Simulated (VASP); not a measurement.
Runs of VASP 6.6.1 on BN. The structure is hexagonal, space group P6_3/mmc (No. 194). Conventional cell: a = 2.501 Å, b = 2.501 Å, c = 6.893 Å, α = 90.00°, β = 90.00°, γ = 120.00°. B (site symmetry -6m2) has 3 N at 1.44 Å within 1.9 Å. Within 1.9 Å of N (site symmetry -6m2) lie 3 B at 1.44 Å. 

```tsv
level	potentials or basis	k mesh	cutoff (eV)	gap on the mesh (eV)	pressure (GPa)
LDA	VASP PAW LDA potentials, release 64 (B, N)	6 × 6 × 2	600	4.14	-3.5
r2SCAN	VASP PAW PBE potentials, release 64 (B, N)	6 × 6 × 2	660	4.93	0.4
PBE	VASP PAW PBE potentials, release 64 (B, N)	9 × 9 × 2	600	4.45	3.7
PBEsol	VASP PAW PBE potentials, release 64 (B, N)	6 × 6 × 2	600	(a)	1.2
PBE	VASP PAW PBE potentials, release 64 (B, N)	9 × 9 × 4	600	4.45	3.7
PBE	VASP PAW PBE potentials, release 64 (B, N)	6 × 6 × 2	600	(b)	3.7
```

Alike in all rows: task single point; no spin polarisation; cell as given; smearing gaussian 0.01 eV.

Q: Estimate the missing entries.

A: (a) 4.24; (b) 4.34.

Caveats: some runs use coarse meshes; this functional lacks dispersion, which binds layers or chains, so the pressure and a relaxed spacing across them are unreliable (at least some runs); the PAW data sets were made with another functional, which shifts forces and pressure a little (at least some runs); the cell stands under pressure (at least some runs).

A k mesh can miss the band edges.

Wall time of the runs with 4 atoms in the input: LDA single point, 24 s; PBEsol single point, 30 s; PBE single point (3 runs), 29 to 47 s each; r2SCAN single point, 2.6 min. They ran on one MPI rank of AMD EPYC 7571. Launch command: `mpirun -np 1 vasp_std > vasp.out`. The times give a sense of scale, and aren't a controlled comparison. The hosts were shared with other jobs.
